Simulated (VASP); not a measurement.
# Al3Cu (P1) in VASP: single point with PBEsol

Aim: the single point of Al3Cu with PBEsol.

Program: VASP 6.6.1. These are calculated values, not measurements. Logs are shortened: lines on timing, memory, paths and dates and some standing lists are left out, and cuts for length are marked.

**1. The cell of the first run**

The typed cell holds 4 atoms: a = 2.756 Å, b = 2.828 Å, c = 7.588 Å, α = 89.81°, β = 89.50°, γ = 89.72°.

**2. Single point, PBEsol**

INCAR

```
SYSTEM = Al3Cu
ALGO = Fast ; EDIFF = 1E-7
ENCUT = 520 ; GGA = PS
ISIF = 2 ; ISMEAR = 0
LASPH = .TRUE. ; LCHARG = .FALSE.
LREAL = .FALSE. ; LWAVE = .FALSE.
NBANDS = 18 ; NELM = 60
PREC = Accurate ; SIGMA = 0.1
```

KPOINTS

```
k-points
0
G
  8 8 4
  0 0 0
```

POSCAR

```
Al3Cu
1.0
    2.7556511709      0.0068593713      0.0121407218
    0.0068593713      2.8282971855      0.0047033599
    0.0328311123      0.0127188925      7.5882174053
Al Cu
3 1
Direct
   -0.0228853893     -0.0222252180      0.4968470408
    0.4830251217      0.4898903899      0.2382610015
    0.4760903076      0.5384974517      0.7670720734
    0.0095014776      0.0128975920      0.0065834851
```

Potentials or basis: VASP PAW PBE potentials, release 64 (Al, Cu).

On the command line:

```console
$ cat potpaw_PBE.64/Al/POTCAR potpaw_PBE.64/Cu/POTCAR > POTCAR
$ mpirun -np 1 vasp_std > vasp.out
```

OUTCAR:

```text
SYSTEM = Al3Cu
   EDIFF = 1E-7
   ENCUT = 520
   GGA = PS
   ISIF = 2
   ISMEAR = 0
   LASPH = .TRUE.
   LREAL = .FALSE.
   NELM = 60
   PREC = Accurate

 ion  position               nearest neighbor table
   1  0.977  0.978  0.497-   3 2.76   2 2.77   3 2.77   2 2.77   2 2.79   2 2.80   3 2.93   3 2.95

   2  0.483  0.490  0.238-   4 2.59   4 2.64   4 2.64   4 2.71   1 2.77   1 2.77   1 2.79   1 2.80

   3  0.476  0.538  0.767-   4 2.59   4 2.67   4 2.71   1 2.76   1 2.77   4 2.77   1 2.93   1 2.95

   4  0.010  0.013  0.007-   2 2.59   3 2.59   2 2.64   2 2.64   3 2.67   2 2.71   3 2.71   3 2.77

  LATTYP: Found a triclinic cell.
 ALAT       =     2.7556864524
 B/A-ratio  =     2.7536874092
 C/A-ratio  =     1.0263538552
 COS(alpha) =     0.0033495449
 COS(beta)  =     0.0049217093
 COS(gamma) =     0.0087363115

  Lattice vectors:

 A1 = (  -2.7556511709,  -0.0068593713,  -0.0121407218)
 A2 = (  -0.0328311123,  -0.0127188925,  -7.5882174053)
 A3 = (  -0.0068593713,  -2.8282971855,  -0.0047033599)

Analysis of symmetry for initial positions (statically):
=====================================================================
 Subroutine PRICEL returns:
 Original cell was already a primitive cell.

 Routine SETGRP: Setting up the symmetry group for a
 triclinic supercell.

 Subroutine GETGRP returns: Found  1 space group operations
 (whereof  1 operations were pure point group operations)
 out of a pool of  2 trial point group operations.

The static configuration has the point symmetry C_1 .

Analysis of symmetry for dynamics (positions and initial velocities):
=====================================================================
 Subroutine PRICEL returns:
 Original cell was already a primitive cell.

 Routine SETGRP: Setting up the symmetry group for a
 triclinic supercell.

 Subroutine GETGRP returns: Found  1 space group operations
 (whereof  1 operations were pure point group operations)
 out of a pool of  2 trial point group operations.

The dynamic configuration has the point symmetry C_1 .

 Subroutine INISYM returns: Found  1 space group operations
 (whereof  1 operations are pure point group operations),
 and found     1 'primitive' translations

----------------------------------------------------------------------------------------

[... 95 lines left out ...]
   NELM   =     60;   NELMIN=  2; NELMDL= -5     # of ELM steps
   EDIFF  = 0.1E-06   stopping-criterion for ELM
   LREAL  =      F    real-space projection
   EDIFFG = 0.1E-05   stopping-criterion for IOM
   NSW    =      0    number of steps for IOM
   IBRION =     -1    ionic relax: 0-MD 1-quasi-New 2-CG
   NFREE  =      0    steps in history (QN), initial steepest desc. (CG)
   ISIF   =      2    stress and relaxation
   ISYM   =      2    0-nonsym 1-usesym 2-fastsym
   POTIM  = 0.5000    time-step for ionic-motion
   TEBEG  =    0.0;   TEEND  =   0.0 temperature during run
   PSTRESS=    0.0 pullay stress
   NELECT =      20.0000    total number of electrons
   NUPDOWN=      -1.0000    fix difference up-down
   EMIN   =  10.00;   EMAX   =-10.00  energy-range for DOS
   EFERMI =   0.00;   METHOD = LEGACY
   ISMEAR =     0;   SIGMA  =   0.10  broadening in eV -4-tet -1-fermi 0-gaus
   EFERMI_NEDOS =   21; number of points for ismear=-14 and -15
   IALGO  =     68    algorithm
   IMIX   =      4    mixing-type and parameters
     AMIX     =   0.40;   BMIX     =  1.00
     AMIX_MAG =   1.60;   BMIX_MAG =  1.00
  volume/ion in A,a.u.               =      14.78        99.77
  Fermi-wavevector in a.u.,A,eV,Ry     =   1.140580  2.155384 17.700136  1.300923
  Thomas-Fermi vector in A             =   2.277282
   LORBIT       =      0    0 simple, 1 ext, 2 COOP (PROOUT), +10 PAW based schemes
   GGA     = PS    functional components
   LHFCALC =     F    Hartree Fock is set to
   AEXX    =    0.0000 exact exchange contribution
   IVDW    =     0    specifies the selected vdW correction
   LEPSILON=     F    determine dielectric tensor
   LRPA    =     F    only Hartree local field effects (RPA)
 non-spin polarized calculation
 RMM-DIIS sequential band-by-band and
 Gauss-broadening in eV      SIGMA  =   0.10
  energy-cutoff  :      520.00
  volume of cell :       59.14
 maximum number of plane-waves:      1616
   NGX = 11   NGY = 11   NGZ = 29

 number of electron      20.0000011 magnetization

 Free energy of the ion-electron system (eV)
  ---------------------------------------------------
  ext. energy  EPLUGINS =         0.00000000
  ---------------------------------------------------
  free energy    TOTEN  =       -16.83390829 eV

  energy without entropy =      -16.82309011  energy(sigma->0) =      -16.82849920

 E-fermi :   8.2054     XC(G=0): -10.9193

 val. band max:        8.1987364736   @ k =   0.1250   0.3750   0.0000
 cond. band min:       8.2133845920   @ k =   0.1250   0.2500  -0.0000
 fundamental gap:      0.0146481184
 Fermi energy:         8.2054331037

 k-point     1 :       0.0000    0.0000    0.0000
  band No.  band energies     occupation
      1      -2.9120      2.00000
      2      -0.5077      2.00000
      3       0.0098      2.00000
      4       4.0281      2.00000
      5       4.1041      2.00000
      6       4.8630      2.00000
[... 481 lines left out ...]
      5       4.2795      2.00000
      6       4.6759      2.00000
[... 10 lines left out ...]
     17      14.6256      0.00000
     18      14.9402      0.00000

 [... further k-points ...]

------------------------ aborting loop because EDIFF is reached ----------------------------------------

  FORCE on cell =-STRESS in cart. coord.  units (eV):
  Direction    XX          YY          ZZ          XY          YZ          ZX
  --------------------------------------------------------------------------------------
  -------------------------------------------------------------------------------------
  Total       -0.4064611      0.0896971     -0.3626317     -0.0335413      0.0438439     -0.1316012
  in kB      -11.0116542      2.4300322     -9.8242511     -0.9086851      1.1877996     -3.5652784
  external PRESSURE =      -6.1352911 kB  Pullay stress =       0.0000000 kB

 VOLUME and BASIS-vectors are now :
 -----------------------------------------------------------------------------
  energy-cutoff  :      520.00
  volume of cell :       59.14
      direct lattice vectors                 reciprocal lattice vectors
     2.755651171  0.006859371  0.012140722     0.362899729 -0.000877520 -0.001568648
     0.006859371  2.828297185  0.004703360    -0.000877520  0.353572741 -0.000588840
     0.032831112  0.012718893  7.588217405    -0.000580075 -0.000217749  0.131786131

 POSITION                                       TOTAL-FORCE (eV/Angst)
 -----------------------------------------------------------------------------------
      2.71561      2.77846      3.78665        -0.030881      0.165938      0.201671
      1.34223      1.39190      1.81614         0.081230      0.033980     -0.583174
      1.34082      1.53605      5.82902         0.122810     -0.246722      0.512589
      0.02649      0.03663      0.05013        -0.173159      0.046804     -0.131086
 -----------------------------------------------------------------------------------
    total drift:                                0.000504     -0.000264     -0.000952

  FREE ENERGIE OF THE ION-ELECTRON SYSTEM (eV)
  ---------------------------------------------------
  free  energy   TOTEN  =       -16.8339082890 eV

  energy  without entropy=      -16.8230901056  energy(sigma->0) =      -16.82849920
```

OSZICAR:

```text
N       E                     dE             d eps       ncg     rms          rms(c)
DAV:   1     0.729391896982E+02    0.72939E+02   -0.83020E+03  4754   0.115E+03
DAV:   2    -0.156371499299E+02   -0.88576E+02   -0.81929E+02  4906   0.214E+02
DAV:   3    -0.199865355451E+02   -0.43494E+01   -0.41806E+01  6462   0.526E+01
[... 15 lines left out ...]
RMM:  19    -0.168339085791E+02    0.31607E-06   -0.42930E-06  6388   0.152E-02    0.945E-03
RMM:  20    -0.168339082852E+02    0.29392E-06   -0.83332E-07  5785   0.110E-02    0.965E-03
RMM:  21    -0.168339081074E+02    0.17781E-06   -0.62887E-07  5594   0.106E-02    0.407E-03
RMM:  22    -0.168339082708E+02   -0.16347E-06   -0.37438E-07  5122   0.390E-03    0.128E-03
RMM:  23    -0.168339082890E+02   -0.18125E-07   -0.70272E-08  3536   0.357E-03
   1 F= -.16833908E+02 E0= -.16828499E+02  d E =-.108182E-01
```

stdout:

```text
POSCAR found type information on POSCAR AlCu
 POSCAR found :  2 types and       4 ions
 scaLAPACK will be used
 -----------------------------------------------------------------------------
|                                                                             |
|                                                                             |
|     You enforced a specific xc type in the INCAR file but a different       |
|     I HOPE YOU KNOW WHAT YOU ARE DOING!                                     |
|                                                                             |
 -----------------------------------------------------------------------------

 LDA part: xc-table for (Slater+PW92), standard interpolation
 POSCAR, INCAR and KPOINTS ok, starting setup
 FFT: planning ... GRIDC
 FFT: planning ... GRID_SOFT
 FFT: planning ... GRID
 WAVECAR not read
 entering main loop
```

It took 3.3 min on 1 thread of Intel Xeon Platinum 8375C at 2.90GHz (Ice Lake), shared host; peak memory 0.25 GiB.

Results:

```
Free energy            : -16.8339 eV
Pressure               : -0.6 GPa
Largest force          : 0.590 eV/Å
Band gap on the k mesh : zero (bands 10 and 11 overlap by 6.03 eV)
```

Forces in eV/Å, atoms in the order of the input:
```
Al  -0.031  0.166  0.202
Al   0.081  0.034 -0.583
Al   0.123 -0.247  0.513
Cu  -0.173  0.047 -0.131
```

Levels at points of the mesh, in eV from the Fermi level:
```
           k point  band 6  band 7  band 8  band 9  band 10  band 11  band 12  band 13  band 14  band 15
(0.00, 0.00, 0.00)   -3.34   -3.27   -2.92   -1.68     0.74     6.01     6.12     7.01     7.91     8.36
(0.50, 0.00, 0.00)   -3.67   -3.41   -3.41   -3.23    -2.25    -1.45     2.89     3.92     4.48     5.42
(0.00, 0.50, 0.00)   -3.88   -3.50   -3.32   -3.18    -2.44    -1.69     2.71     3.68     4.20     5.18
(0.50, 0.50, 0.00)   -2.56   -2.48   -0.75   -0.48     0.30     0.42     0.47     0.50     0.83     2.01
(0.00, 0.00, 0.50)   -3.36   -3.31   -3.27   -2.92     4.33     5.72     6.11     6.39     7.07     7.33
(0.50, 0.00, 0.50)   -3.92   -3.41   -3.23   -2.38    -0.77    -0.60     0.31     0.99     8.82     9.04
(0.00, 0.50, 0.50)   -4.01   -3.32   -3.18   -2.48    -1.05    -0.79     0.07     0.72     8.66     8.79
(0.50, 0.50, 0.50)   -1.93   -1.83   -1.57   -1.40    -0.77    -0.63     0.74     1.67     3.31     3.35
```

Caveat: the PAW data sets were made with another functional, which shifts forces and pressure a little.
